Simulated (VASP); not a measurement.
# BN (F-43m) in VASP: further runs

Runs on BN. Level: PBEsol. Tasks: elastic constants.

All numbers are computed with VASP 6.6.1; they aren't measurements. Logs are shortened: lines on timing, memory, paths and dates and some standing lists are left out, and cuts for length are marked.

### Step 1. The cell of the first run

It takes space group F-43m (No. 216, cubic). The conventional cell has a = 3.562 Å, b = 3.562 Å, c = 3.562 Å, α = 90.00°, β = 90.00°, γ = 90.00°. B (site symmetry -43m) has 4 N at 1.54 Å within 2.1 Å. Within 2.1 Å of N (site symmetry -43m) lie 4 B at 1.54 Å.

### Step 2. Elastic constants, PBEsol

The input, INCAR:

```
PREC = Accurate
ENCUT = 600
EDIFF = 1E-8
ISMEAR = 0
SIGMA = 0.01
LREAL = False
LASPH = True
NELM = 100
ALGO = Normal
ISIF = 3
LWAVE = False
LCHARG = False
GGA = PS
IBRION = 6
NFREE = 2
POTIM = 0.015
NSW = 1
```

The input, KPOINTS:

```
Automatic mesh
0
Gamma
  12 12 12
```

The input, POSCAR:

```
BN
1.0
    0.0000000000      1.7811056316      1.7811056316
    1.7811056316      0.0000000000      1.7811056316
    1.7811056316      1.7811056316      0.0000000000
B N
1 1
Direct
    0.0000000000      0.0000000000      0.0000000000
    0.7500000000      0.7500000000      0.7500000000
```

Potentials or basis: VASP PAW PBE potentials, release 64 (B, N).

Launch:

```console
> cat potpaw_PBE.64/B/POTCAR potpaw_PBE.64/N/POTCAR > POTCAR
> mpirun -np 1 vasp_std > vasp.out
```

OUTCAR:

```text
PREC = Accurate
   ENCUT = 600
   EDIFF = 1E-8
   ISMEAR = 0
   LREAL = False
   LASPH = True
   NELM = 100
   ISIF = 3
   GGA = PS
   IBRION = 6
   NFREE = 2
   POTIM = 0.015
   NSW = 1

 ion  position               nearest neighbor table
   1  0.000  0.000  0.000-   2 1.54   2 1.54   2 1.54   2 1.54
   2  0.750  0.750  0.750-   1 1.54   1 1.54   1 1.54   1 1.54

  LATTYP: Found a face centered cubic cell.
 ALAT       =     3.5622112632

  Lattice vectors:

 A1 = (   0.0000000000,   1.7811056316,   1.7811056316)
 A2 = (   1.7811056316,   0.0000000000,   1.7811056316)
 A3 = (   1.7811056316,   1.7811056316,   0.0000000000)

Analysis of symmetry for initial positions (statically):
=====================================================================
 Subroutine PRICEL returns:
 Original cell was already a primitive cell.

 Routine SETGRP: Setting up the symmetry group for a
 face centered cubic supercell.

 Subroutine GETGRP returns: Found 24 space group operations
 (whereof 24 operations were pure point group operations)
 out of a pool of 48 trial point group operations.

The static configuration has the point symmetry T_d .

Analysis of symmetry for dynamics (positions and initial velocities):
=====================================================================
 Subroutine PRICEL returns:
 Original cell was already a primitive cell.

 Routine SETGRP: Setting up the symmetry group for a
 face centered cubic supercell.

 Subroutine GETGRP returns: Found 24 space group operations
 (whereof 24 operations were pure point group operations)
 out of a pool of 48 trial point group operations.

The dynamic configuration has the point symmetry T_d .

 Subroutine INISYM returns: Found 24 space group operations
 (whereof 24 operations are pure point group operations),
 and found     1 'primitive' translations

----------------------------------------------------------------------------------------

                                     Primitive cell

  volume of cell :      11.3005

  direct lattice vectors                    reciprocal lattice vectors
     0.000000000  1.781105632  1.781105632    -0.280724507  0.280724507  0.280724507
     1.781105632  0.000000000  1.781105632     0.280724507 -0.280724507  0.280724507
     1.781105632  1.781105632  0.000000000     0.280724507  0.280724507 -0.280724507

  length of vectors
     2.518863740  2.518863740  2.518863740     0.486229109  0.486229109  0.486229109

  position of ions in fractional coordinates (direct lattice)
     0.000000000  0.000000000  0.000000000
     0.750000000  0.750000000  0.750000000

  ion indices of the primitive-cell ions
   primitive index   ion index
                 1           1
                 2           2

----------------------------------------------------------------------------------------

 KPOINTS: Automatic mesh

Automatic generation of k-mesh.
 Grid dimensions read from file:
 generate k-points for:   12   12   12

 Generating k-lattice:

  Cartesian coordinates                     Fractional coordinates (reciprocal lattice)
    -0.023393709  0.023393709  0.023393709     0.083333333  0.000000000  0.000000000
     0.023393709 -0.023393709  0.023393709     0.000000000  0.083333333  0.000000000
     0.023393709  0.023393709 -0.023393709     0.000000000  0.000000000  0.083333333

  Length of vectors
     0.040519092  0.040519092  0.040519092

  Shift w.r.t. Gamma in fractional coordinates (k-lattice)
     0.000000000  0.000000000  0.000000000

 Subroutine IBZKPT returns following result:
 ===========================================

 Found     72 irreducible k-points:

 Following reciprocal coordinates:
            Coordinates               Weight
  0.000000  0.000000  0.000000      1.000000
  0.083333  0.000000  0.000000      8.000000
  0.166667  0.000000  0.000000      8.000000
  0.250000  0.000000  0.000000      8.000000
  0.333333  0.000000  0.000000      8.000000
  0.416667  0.000000  0.000000      8.000000
[... 16 lines left out ...]
  0.500000  0.166667  0.000000     24.000000
 -0.416667  0.166667  0.000000     24.000000
[... 35 lines left out ...]
   EFERMI_NEDOS =   21; number of points for ismear=-14 and -15
   IALGO  =     38    algorithm
   IMIX   =      4    mixing-type and parameters
     AMIX     =   0.40;   BMIX     =  1.00
     AMIX_MAG =   1.60;   BMIX_MAG =  1.00
  volume/ion in A,a.u.               =       5.65        38.13
  Fermi-wavevector in a.u.,A,eV,Ry     =   1.459056  2.757215 28.964668  2.128843
  Thomas-Fermi vector in A             =   2.575668
   LORBIT       =      0    0 simple, 1 ext, 2 COOP (PROOUT), +10 PAW based schemes
   GGA     = PS    functional components
   LHFCALC =     F    Hartree Fock is set to
   AEXX    =    0.0000 exact exchange contribution
   IVDW    =     0    specifies the selected vdW correction
   LEPSILON=     F    determine dielectric tensor
   LRPA    =     F    only Hartree local field effects (RPA)
 finite differences with symmetry
 non-spin polarized calculation
 Gauss-broadening in eV      SIGMA  =   0.01
  energy-cutoff  :      600.00
  volume of cell :       11.30
 maximum number of plane-waves:       388
   NGX =  9   NGY =  9   NGZ =  9

--------------------------------------- Ionic step        1  -------------------------------------------

 number of electron       7.9999998 magnetization

 Free energy of the ion-electron system (eV)
  ---------------------------------------------------
  ext. energy  EPLUGINS =         0.00000000
  ---------------------------------------------------
  free energy    TOTEN  =       -18.32923056 eV

  energy without entropy =      -18.32923056  energy(sigma->0) =      -18.32923056

------------------------ aborting loop because EDIFF is reached ----------------------------------------

  FORCE on cell =-STRESS in cart. coord.  units (eV):
  Direction    XX          YY          ZZ          XY          YZ          ZX
  --------------------------------------------------------------------------------------
  -------------------------------------------------------------------------------------
  Total        1.0898255      1.0898255      1.0898255     -0.0000000      0.0000000     -0.0000000
  in kB      154.5142447    154.5142447    154.5142447     -0.0000000      0.0000000     -0.0000000
  external PRESSURE =     154.5142447 kB  Pullay stress =       0.0000000 kB
[... 89 lines left out ...]
  FREE ENERGIE OF THE ION-ELECTRON SYSTEM (eV)
  ---------------------------------------------------
  free  energy   TOTEN  =       -18.3059720094 eV

  energy  without entropy=      -18.3059720094  energy(sigma->0) =      -18.30597201

[... ionic steps 4 to 14 ...]

--------------------------------------- Ionic step       15  -------------------------------------------

 number of electron       7.9999998 magnetization

------------------------ aborting loop because EDIFF is reached ----------------------------------------
[... 67 lines left out ...]
--------------------------------------- Ionic step       17  -------------------------------------------

 number of electron       7.9999999 magnetization

 Free energy of the ion-electron system (eV)
  ---------------------------------------------------
  ext. energy  EPLUGINS =         0.00000000
  ---------------------------------------------------
  free energy    TOTEN  =       -18.32619274 eV

  energy without entropy =      -18.32619274  energy(sigma->0) =      -18.32619274

 E-fermi :   8.1917     XC(G=0): -13.2330

 val. band max:        8.0540094424   @ k =   0.0000   0.0000   0.0000
 cond. band min:      12.2345487795   @ k =   0.5000   0.5000   0.0000
 fundamental gap:      4.1805393372
 Fermi energy:         8.1916739999

 k-point     1 :       0.0000    0.0000    0.0000
  band No.  band energies     occupation
      1     -12.8491      2.00000
      2       7.7738      2.00000
      3       7.9186      2.00000
      4       8.0540      2.00000
      5      16.7767      0.00000
      6      16.8814      0.00000
      7      17.0016      0.00000
      8      18.9065      0.00000
[... 243 lines left out ...]
 k-point    24 :      -0.4167    0.1667    0.0000
  band No.  band energies     occupation
      1      -7.9837      2.00000
      2      -2.5289      2.00000
      3       3.5659      2.00000
      4       5.2369      2.00000
      5      17.3117      0.00000
      6      20.3345      0.00000
      7      20.6284      0.00000
      8      24.0493      0.00000

 [... further k-points ...]

------------------------ aborting loop because EDIFF is reached ----------------------------------------

  FORCE on cell =-STRESS in cart. coord.  units (eV):
  Direction    XX          YY          ZZ          XY          YZ          ZX
  --------------------------------------------------------------------------------------
  -------------------------------------------------------------------------------------
  Total        1.0928077      1.0963384      1.0963384      0.0000000     -0.0673600      0.0000000
  in kB      154.9370577    155.4376327    155.4376327      0.0000000     -9.5502306      0.0000000
  external PRESSURE =     155.2707744 kB  Pullay stress =       0.0000000 kB
[... 17 lines left out ...]
  FREE ENERGIE OF THE ION-ELECTRON SYSTEM (eV)
  ---------------------------------------------------
  free  energy   TOTEN  =       -18.3261927393 eV

  energy  without entropy=      -18.3261927393  energy(sigma->0) =      -18.32619274

 INTERNAL STRAIN TENSORS FROM STRAINED CELLS
 ============================================

 INTERNAL STRAIN TENSOR FOR ION    1 for displacements in x,y,z  (eV/Angst):
          X           Y           Z          XY          YZ          ZX
  --------------------------------------------------------------------------------
  x     0.00000    -0.00000     0.00000    -0.00000    -4.49096     0.00000
  y     0.00000    -0.00000     0.00000     0.00000    -0.00000    -4.49102
  z     0.00000     0.00000    -0.00000    -4.49122     0.00000     0.00000

 INTERNAL STRAIN TENSORS FROM DISPLACED ATOMS
 ============================================

 INTERNAL STRAIN TENSOR FOR ION    1 for displacements in x,y,z  (eV/Angst):
          X           Y           Z          XY          YZ          ZX
  --------------------------------------------------------------------------------
  x     0.00000    -0.00000    -0.00000     0.00000    -4.49062     0.00000
  y     0.00000     0.00000     0.00000     0.00000     0.00000    -4.49062
  z    -0.00000    -0.00000     0.00000    -4.49062     0.00000     0.00000

 INTERNAL STRAIN TENSOR FOR ION    2 for displacements in x,y,z  (eV/Angst):
          X           Y           Z          XY          YZ          ZX
  --------------------------------------------------------------------------------
  x    -0.00000    -0.00000    -0.00000     0.00000     4.49104     0.00000
  y    -0.00000     0.00000    -0.00000     0.00000     0.00000     4.49104
  z    -0.00000    -0.00000    -0.00000     4.49104     0.00000     0.00000

 Eigenvectors and eigenvalues of the dynamical matrix
 ----------------------------------------------------

   1 f  =   32.893185 THz   206.673977 2PiTHz 1097.198552 cm-1   136.035222 meV
             X         Y         Z           dx          dy          dz
      0.000000  0.000000  0.000000     0.751234   -0.000000    0.000000
      2.671658  2.671658  2.671658    -0.660036    0.000000    0.000000
[... 21 lines left out ...]
   6 f/i=    0.002270 THz     0.014265 2PiTHz    0.075728 cm-1     0.009389 meV
             X         Y         Z           dx          dy          dz
      0.000000  0.000000  0.000000     0.000000    0.000000   -0.660036
      2.671658  2.671658  2.671658     0.000000    0.000000   -0.751234

--------------------------------------------------------------------------------------------------------

 ELASTIC MODULI CONTR FROM IONIC RELAXATION (kBar)
 Direction    XX          YY          ZZ          XY          YZ          ZX
 --------------------------------------------------------------------------------
 XX          -0.0000     -0.0000     -0.0000      0.0000      0.0000      0.0000
 YY          -0.0000     -0.0000     -0.0000      0.0000      0.0000     -0.0000
 ZZ          -0.0000     -0.0000     -0.0000      0.0000      0.0000      0.0000
 XY           0.0000      0.0000      0.0000   -105.8763     -0.0000      0.0000
 YZ           0.0000      0.0000      0.0000     -0.0000   -105.8763      0.0000
 ZX           0.0000     -0.0000      0.0000      0.0000      0.0000   -105.8763
 --------------------------------------------------------------------------------

 TOTAL ELASTIC MODULI (kBar)
 Direction    XX          YY          ZZ          XY          YZ          ZX
 --------------------------------------------------------------------------------
 XX        8463.3014   2167.9030   2167.9030      0.0000      0.0000     -0.0000
 YY        2167.9030   8463.3014   2167.9030     -0.0000      0.0000     -0.0000
 ZZ        2167.9030   2167.9030   8463.3014      0.0000      0.0000     -0.0000
 XY           0.0000     -0.0000      0.0000   4971.2484     -0.0000      0.0000
 YZ           0.0000      0.0000      0.0000     -0.0000   4971.2484      0.0000
 ZX          -0.0000     -0.0000     -0.0000      0.0000      0.0000   4971.2484
 --------------------------------------------------------------------------------
```

Run time: 3.2 min. Hardware: 1 thread of AMD EPYC 9R45 (Zen 5), shared host; peak memory 0.2 GiB.

What came out:

```
Elastic constants C11, C12, C44                         : 862, 232, 497 GPa
Voigt bulk modulus                                      : 442 GPa
Highest phonon frequency at Γ, LO-TO splitting left out : 1097 cm⁻¹
```

Phonon frequencies in cm⁻¹ (negative: imaginary):
| q point | frequencies |
| --- | --- |
| (0.000, 0.000, 0.000) | 0 0 0 1097 1097 1097 |

Elastic tensor in Voigt notation (GPa, in the Cartesian axes of the cell as first typed):
```
862 232 232   0   0   0
232 862 232   0   0   0
232 232 862   0   0   0
  0   0   0 497   0   0
  0   0   0   0 497   0
  0   0   0   0   0 497
```

Clamped-ion elastic tensor (GPa):
```
862 232 232   0   0   0
232 862 232   0   0   0
232 232 862   0   0   0
  0   0   0 508   0   0
  0   0   0   0 508   0
  0   0   0   0   0 508
```

On the elastic constants: the cell is under a pressure of 15.5 GPa, the mean of the first three numbers on the first "in kB" line of OUTCAR. By convention, VASP's IBRION = 6 tables give the curvature of the energy in logarithmic strain, while the moduli and stability follow from the slopes of stress against strain. In a stressed cell the two differ by the pressure in the nine constants of the upper-left block (C11, C12, …, C33). So 15.5 GPa was added to those nine, and the others, such as C44, are unchanged. That makes C11 862 GPa in place of 846, and the Voigt bulk modulus 442 GPa in place of 427. The table in the OUTCAR excerpt is as VASP printed it.

Caveat: the cell is under stress, which shifts elastic constants; the PAW data sets were made with another functional, which shifts forces and pressure a little.

### Step 3. Elastic constants, PBEsol

This run uses another cell than the first one, of 5.74 Å³/atom.

The input, INCAR:

```
  PREC = Accurate
  ENCUT = 600
  EDIFF = 1E-8
  ISMEAR = 0
  SIGMA = 0.01
  LREAL = False
  LASPH = True
  NELM = 60
  ALGO = Normal
  ISIF = 3
  LWAVE = False
  LCHARG = False
  GGA = PS
  IBRION = 6
  NFREE = 2
  POTIM = 0.015
  NSW = 1
```

The input, KPOINTS:

```
regular mesh
0
Gamma
  12 12 12
```

The input, POSCAR:

```
BN
1.0
    0.0000000000      1.7908633283      1.7908633283
    1.7908633283      0.0000000000      1.7908633283
    1.7908633283      1.7908633283      0.0000000000
B N
1 1
Direct
    0.0000000000      0.0000000000      0.0000000000
    0.7500000000      0.7500000000      0.7500000000
```

Potentials or basis: VASP PAW PBE potentials, release 64 (B, N).

Launch:

```console
> cat potpaw_PBE.64/B/POTCAR potpaw_PBE.64/N/POTCAR > POTCAR
> mpirun -np 1 vasp_std > vasp.out
```

Wall time 3.2 min (1 thread of AMD EPYC 9R45 (Zen 5), shared host); peak memory 0.2 GiB.

The run converged. Its results:

```yaml
Elastic_constants_C11_C12_C44: 831, 210, 480 GPa
Voigt_bulk_modulus: 417 GPa
Highest_phonon_frequency_at_Γ_LO-TO_splitting_left_out: 1076 cm⁻¹
```

Phonon frequencies in cm⁻¹ (negative: imaginary):
| q point | frequencies |
| --- | --- |
| (0.000, 0.000, 0.000) | 0 0 0 1076 1076 1076 |

Elastic tensor in Voigt notation (GPa, in the Cartesian axes of the cell as first typed):
```
831 210 210   0   0   0
210 831 210   0   0   0
210 210 831   0   0   0
  0   0   0 480   0   0
  0   0   0   0 480   0
  0   0   0   0   0 480
```

Clamped-ion elastic tensor (GPa):
```
831 210 210   0   0   0
210 831 210   0   0   0
210 210 831   0   0   0
  0   0   0 487   0   0
  0   0   0   0 487   0
  0   0   0   0   0 487
```

On the elastic constants: here the cell is under a pressure of 8.4 GPa, so 8.4 GPa was added to the nine constants of the upper-left block (C11, C12, …, C33). That makes C11 831 GPa in place of 822, and the Voigt bulk modulus 417 GPa in place of 409.

Caveat: the cell is under stress, which shifts elastic constants; the PAW data sets were made with another functional, which shifts forces and pressure a little.
